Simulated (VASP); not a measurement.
# Ge4P (I-43m) in VASP: single point with PBE

Aim: the single point of Ge4P with PBE.

Program: VASP 6.6.1. These are calculated values, not measurements. Logs are shortened: lines on timing, memory, paths and dates and some standing lists are left out, and cuts for length are marked.

**1. The cell of the first run**

It takes space group I-43m (No. 217, cubic). Conventional cell: a = 5.985 Å, b = 5.985 Å, c = 5.985 Å, α = 90.00°, β = 90.00°, γ = 90.00°. Ge (site symmetry 3m) has 2 P at 2.53 to 2.65 Å and 6 Ge at 2.99 Å within 3.3 Å. P (site symmetry -43m) has 8 Ge at 2.53 to 2.65 Å within 3.3 Å.

The cell was generated, and may not be a known phase.

**2. Single point, PBE**

INCAR reads:

```
SYSTEM = Ge4P
PREC     = Accurate       ! precision mode
ENCUT    = 520            ! plane-wave cutoff, eV
EDIFF    = 1E-7           ! SCF threshold, eV
ISMEAR   = 0              ! smearing method
SIGMA    = 0.1            ! smearing width, eV
LREAL    = .FALSE.        ! projectors in reciprocal space
LASPH    = .TRUE.         ! aspherical terms in the spheres
NELM     = 80             ! most SCF steps
ALGO     = Normal         ! electronic algorithm
ISIF     = 2              ! what is computed and relaxed
LWAVE    = .FALSE.        ! write WAVECAR
LCHARG   = .TRUE.         ! write CHGCAR
GGA      = PE             ! functional
LELF     = .TRUE.         ! ELF
LVHAR    = .TRUE.       
NBANDS   = 38             ! bands
```

KPOINTS reads:

```
regular mesh
0
G
  10 10 10
  0 0 0
```

POSCAR reads:

```
Ge4P
1.0
   -2.9922690187      2.9922690187      2.9922690187
    2.9922690187     -2.9922690187      2.9922690187
    2.9922690187      2.9922690187     -2.9922690187
Ge P
4 1
Direct
    0.4879179702      0.4879179702      0.4879179702
    0.0000000000      0.0000000000      0.5120820298
    0.0000000000      0.5120820298      0.0000000000
    0.5120820298      0.0000000000      0.0000000000
    0.0000000000      0.0000000000      0.0000000000
```

Potentials or basis: VASP PAW PBE potentials, release 64 (Ge_d, P).

On the command line:

```console
$ cat potpaw_PBE.64/Ge_d/POTCAR potpaw_PBE.64/P/POTCAR > POTCAR
$ mpirun -np 1 vasp_std > vasp.out
```

OUTCAR:

```text
SYSTEM = Ge4P
   PREC = Accurate
   ENCUT = 520
   EDIFF = 1E-7
   ISMEAR = 0
   LREAL = .FALSE.
   LASPH = .TRUE.
   NELM = 80
   ISIF = 2
   GGA = PE

 ion  position               nearest neighbor table
   1  0.488  0.488  0.488-   5 2.53   5 2.65
   2  0.000  0.000  0.512-   5 2.53   5 2.65
   3  0.000  0.512  0.000-   5 2.53   5 2.65
   4  0.512  0.000  0.000-   5 2.53   5 2.65
   5  0.000  0.000  0.000-   1 2.53   2 2.53   3 2.53   4 2.53   3 2.65   2 2.65   4 2.65   1 2.65

  LATTYP: Found a body centered cubic cell.
 ALAT       =     5.9845380374

  Lattice vectors:

 A1 = (  -2.9922690187,   2.9922690187,   2.9922690187)
 A2 = (   2.9922690187,  -2.9922690187,   2.9922690187)
 A3 = (   2.9922690187,   2.9922690187,  -2.9922690187)

Analysis of symmetry for initial positions (statically):
=====================================================================
 Subroutine PRICEL returns:
 Original cell was already a primitive cell.

 Routine SETGRP: Setting up the symmetry group for a
 body centered cubic supercell.

 Subroutine GETGRP returns: Found 24 space group operations
 (whereof 24 operations were pure point group operations)
 out of a pool of 48 trial point group operations.

The static configuration has the point symmetry T_d .

Analysis of symmetry for dynamics (positions and initial velocities):
=====================================================================
 Subroutine PRICEL returns:
 Original cell was already a primitive cell.

 Routine SETGRP: Setting up the symmetry group for a
 body centered cubic supercell.

 Subroutine GETGRP returns: Found 24 space group operations
 (whereof 24 operations were pure point group operations)
 out of a pool of 48 trial point group operations.

The dynamic configuration has the point symmetry T_d .

 Subroutine INISYM returns: Found 24 space group operations
 (whereof 24 operations are pure point group operations),
 and found     1 'primitive' translations

----------------------------------------------------------------------------------------

                                     Primitive cell

  volume of cell :     107.1672

  direct lattice vectors                    reciprocal lattice vectors
    -2.992269019  2.992269019  2.992269019     0.000000000  0.167097275  0.167097275
     2.992269019 -2.992269019  2.992269019     0.167097275  0.000000000  0.167097275
     2.992269019  2.992269019 -2.992269019     0.167097275  0.167097275  0.000000000

  length of vectors
     5.182761970  5.182761970  5.182761970     0.236311233  0.236311233  0.236311233

  position of ions in fractional coordinates (direct lattice)
     0.487917970  0.487917970  0.487917970
     0.000000000  0.000000000  0.512082030
     0.000000000  0.512082030  0.000000000
     0.512082030  0.000000000  0.000000000
     0.000000000  0.000000000  0.000000000

  ion indices of the primitive-cell ions
   primitive index   ion index
                 1           1
                 2           2
                 3           3
                 4           4
                 5           5

----------------------------------------------------------------------------------------

 KPOINTS: regular mesh

Automatic generation of k-mesh.
 Grid dimensions read from file:
 generate k-points for:   10   10   10

 Generating k-lattice:

  Cartesian coordinates                     Fractional coordinates (reciprocal lattice)
     0.000000000  0.016709728  0.016709728     0.100000000  0.000000000  0.000000000
     0.016709728  0.000000000  0.016709728     0.000000000  0.100000000  0.000000000
     0.016709728  0.016709728  0.000000000     0.000000000  0.000000000  0.100000000

  Length of vectors
     0.023631123  0.023631123  0.023631123

  Shift w.r.t. Gamma in fractional coordinates (k-lattice)
     0.000000000  0.000000000  0.000000000

 Subroutine IBZKPT returns following result:
 ===========================================

 Found     47 irreducible k-points:

 Following reciprocal coordinates:
            Coordinates               Weight
  0.000000  0.000000  0.000000      1.000000
  0.100000  0.000000  0.000000     12.000000
  0.200000  0.000000  0.000000     12.000000
  0.300000  0.000000  0.000000     12.000000
  0.400000  0.000000  0.000000     12.000000
  0.500000  0.000000  0.000000      6.000000
[... 16 lines left out ...]
  0.300000  0.300000  0.100000      8.000000
 -0.300000  0.300000  0.100000     24.000000
 [... further k-points ...]
   k-points           NKPTS =     47   k-points in BZ     NKDIM =     47   number of bands    NBANDS=     38
   number of dos      NEDOS =    301   number of ions     NIONS =      5
   total plane-waves  NPLWV =  64000
   dimension x,y,z NGX =    40 NGY =   40 NGZ =   40
   dimension x,y,z NGXF=    80 NGYF=   80 NGZF=   80
   ions per type =               4   1
   NGX,Y,Z   is equivalent  to a cutoff of  12.83, 12.83, 12.83 a.u.
   NGXF,Y,Z  is equivalent  to a cutoff of  25.66, 25.66, 25.66 a.u.
 SYSTEM =  Ge4P
   PREC   = accura    normal or accurate (medium, high low for compatibility)
   ISTART =      0    job   : 0-new  1-cont  2-samecut
   ICHARG =      2    charge: 1-file 2-atom 10-const
   ISPIN  =      1    spin polarized calculation?
   LNONCOLLINEAR =      F non collinear calculations
   LSORBIT =      F    spin-orbit coupling
   LASPH  =      T    aspherical Exc in radial PAW
   ENCUT  =  520.0 eV  38.22 Ry    6.18 a.u.   9.64  9.64  9.64*2*pi/ulx,y,z
   NELM   =     80;   NELMIN=  2; NELMDL= -5     # of ELM steps
   EDIFF  = 0.1E-06   stopping-criterion for ELM
   LREAL  =      F    real-space projection
   EDIFFG = 0.1E-05   stopping-criterion for IOM
   NSW    =      0    number of steps for IOM
   IBRION =     -1    ionic relax: 0-MD 1-quasi-New 2-CG
   NFREE  =      0    steps in history (QN), initial steepest desc. (CG)
   ISIF   =      2    stress and relaxation
   ISYM   =      2    0-nonsym 1-usesym 2-fastsym
   POTIM  = 0.5000    time-step for ionic-motion
   TEBEG  =    0.0;   TEEND  =   0.0 temperature during run
   PSTRESS=    0.0 pullay stress
   NELECT =      61.0000    total number of electrons
   NUPDOWN=      -1.0000    fix difference up-down
   EMIN   =  10.00;   EMAX   =-10.00  energy-range for DOS
   EFERMI =   0.00;   METHOD = LEGACY
   ISMEAR =     0;   SIGMA  =   0.10  broadening in eV -4-tet -1-fermi 0-gaus
   EFERMI_NEDOS =   21; number of points for ismear=-14 and -15
   IALGO  =     38    algorithm
   IMIX   =      4    mixing-type and parameters
     AMIX     =   0.40;   BMIX     =  1.00
     AMIX_MAG =   1.60;   BMIX_MAG =  1.00
  volume/ion in A,a.u.               =      21.43       144.64
  Fermi-wavevector in a.u.,A,eV,Ry     =   1.356743  2.563872 25.044932  1.840751
  Thomas-Fermi vector in A             =   2.483720
   LORBIT       =      0    0 simple, 1 ext, 2 COOP (PROOUT), +10 PAW based schemes
   GGA     = PE    functional components
   LHFCALC =     F    Hartree Fock is set to
   AEXX    =    0.0000 exact exchange contribution
   IVDW    =     0    specifies the selected vdW correction
   LEPSILON=     F    determine dielectric tensor
   LRPA    =     F    only Hartree local field effects (RPA)
 non-spin polarized calculation
 Gauss-broadening in eV      SIGMA  =   0.10
  energy-cutoff  :      520.00
  volume of cell :      107.17
 maximum number of plane-waves:      2912
   NGX = 19   NGY = 19   NGZ = 19

 number of electron      60.9999933 magnetization

 Free energy of the ion-electron system (eV)
  ---------------------------------------------------
  ext. energy  EPLUGINS =         0.00000000
  ---------------------------------------------------
  free energy    TOTEN  =       -21.08089334 eV

  energy without entropy =      -21.06274594  energy(sigma->0) =      -21.07181964

 E-fermi :   5.2490     XC(G=0): -10.2792

 val. band max:        5.2321176234   @ k =   0.3000   0.2000   0.1000
 cond. band min:       5.2535054989   @ k =   0.3000   0.2000   0.2000
 fundamental gap:      0.0213878755
 Fermi energy:         5.2490248941

 k-point     1 :       0.0000    0.0000    0.0000
  band No.  band energies     occupation
      1     -19.4091      2.00000
      2     -19.4091      2.00000
      3     -19.4088      2.00000
      4     -19.3638      2.00000
      5     -19.3638      2.00000
      6     -19.3638      2.00000
[... 30 lines left out ...]
     37      12.4086      0.00000
     38      12.4086      0.00000

 k-point     2 :       0.1000    0.0000    0.0000
  band No.  band energies     occupation
      1     -19.4079      2.00000
      2     -19.4069      2.00000
      3     -19.4059      2.00000
      4     -19.3649      2.00000
      5     -19.3629      2.00000
      6     -19.3625      2.00000
[... 30 lines left out ...]
     37      12.0631      0.00000
     38      12.4817      0.00000

 k-point     3 :       0.2000    0.0000    0.0000
  band No.  band energies     occupation
      1     -19.4045      2.00000
      2     -19.4014      2.00000
      3     -19.3969      2.00000
      4     -19.3679      2.00000
      5     -19.3600      2.00000
      6     -19.3586      2.00000
[... 30 lines left out ...]
     37      10.6398      0.00000
     38      11.3771      0.00000

 k-point     4 :       0.3000    0.0000    0.0000
  band No.  band energies     occupation
      1     -19.3993      2.00000
      2     -19.3932      2.00000
      3     -19.3828      2.00000
      4     -19.3728      2.00000
      5     -19.3561      2.00000
      6     -19.3555      2.00000
[... 30 lines left out ...]
     37       9.8813      0.00000
     38      10.5988      0.00000
[... 703 lines left out ...]
      4     -19.3692      2.00000
      5     -19.3667      2.00000
      6     -19.3592      2.00000
[... 30 lines left out ...]
     37      10.3683      0.00000
     38      11.4061      0.00000

 k-point    23 :       0.3000    0.3000    0.1000
  band No.  band energies     occupation
      1     -19.3677      2.00000
      2     -19.3661      2.00000
      3     -19.3661      2.00000
      4     -19.3604      2.00000
      5     -19.3571      2.00000
      6     -19.3571      2.00000
[... 30 lines left out ...]
     37       9.0943      0.00000
     38       9.0943      0.00000

 k-point    24 :      -0.3000    0.3000    0.1000
  band No.  band energies     occupation
      1     -19.4016      2.00000
      2     -19.3929      2.00000
      3     -19.3775      2.00000
      4     -19.3743      2.00000
      5     -19.3650      2.00000
      6     -19.3565      2.00000
[... 30 lines left out ...]
     37       9.8393      0.00000
     38      10.8105      0.00000

 [... further k-points ...]

------------------------ aborting loop because EDIFF is reached ----------------------------------------

  FORCE on cell =-STRESS in cart. coord.  units (eV):
  Direction    XX          YY          ZZ          XY          YZ          ZX
  --------------------------------------------------------------------------------------
  -------------------------------------------------------------------------------------
  Total       -0.0116441     -0.0116441     -0.0116441      0.0000000     -0.0000000      0.0000000
  in kB       -0.1740818     -0.1740818     -0.1740818      0.0000000     -0.0000000      0.0000000
  external PRESSURE =      -0.1740818 kB  Pullay stress =       0.0000000 kB

 VOLUME and BASIS-vectors are now :
 -----------------------------------------------------------------------------
  energy-cutoff  :      520.00
  volume of cell :      107.17
      direct lattice vectors                 reciprocal lattice vectors
    -2.992269019  2.992269019  2.992269019     0.000000000  0.167097275  0.167097275
     2.992269019 -2.992269019  2.992269019     0.167097275  0.000000000  0.167097275
     2.992269019  2.992269019 -2.992269019     0.167097275  0.167097275  0.000000000

 POSITION                                       TOTAL-FORCE (eV/Angst)
 -----------------------------------------------------------------------------------
      1.45998      1.45998      1.45998         0.001431      0.001431      0.001431
      1.53229      1.53229     -1.53229        -0.001431     -0.001431      0.001431
      1.53229     -1.53229      1.53229        -0.001431      0.001431     -0.001431
     -1.53229      1.53229      1.53229         0.001431     -0.001431     -0.001431
      0.00000      0.00000      0.00000         0.000000      0.000000     -0.000000
 -----------------------------------------------------------------------------------
    total drift:                               -0.000003     -0.000003     -0.000004

  FREE ENERGIE OF THE ION-ELECTRON SYSTEM (eV)
  ---------------------------------------------------
  free  energy   TOTEN  =       -21.0808933369 eV

  energy  without entropy=      -21.0627459430  energy(sigma->0) =      -21.07181964
```

Run time: 2.8 min. Hardware: 1 thread of Intel Xeon Platinum 8259CL at 2.50GHz (Skylake/Cascade Lake), shared host; peak memory 0.32 GiB.

Results:

```yaml
Free_energy: -21.0809 eV
Pressure: 0.0 GPa
Band_gap_on_the_k_mesh: zero (an odd number of electrons rules out a gap without spin polarisation)
```

Forces on the atoms (eV/Å):
```
Ge   0.001  0.001  0.001
Ge  -0.001 -0.001  0.001
Ge  -0.001  0.001 -0.001
Ge   0.001 -0.001 -0.001
P    0.000  0.000  0.000
```

Caveat: an odd number of electrons without spin polarisation forces a metal; a magnetic or distorted state may lie lower.

The gap in the log of VASP goes by the Fermi energy; the results here count the filled bands.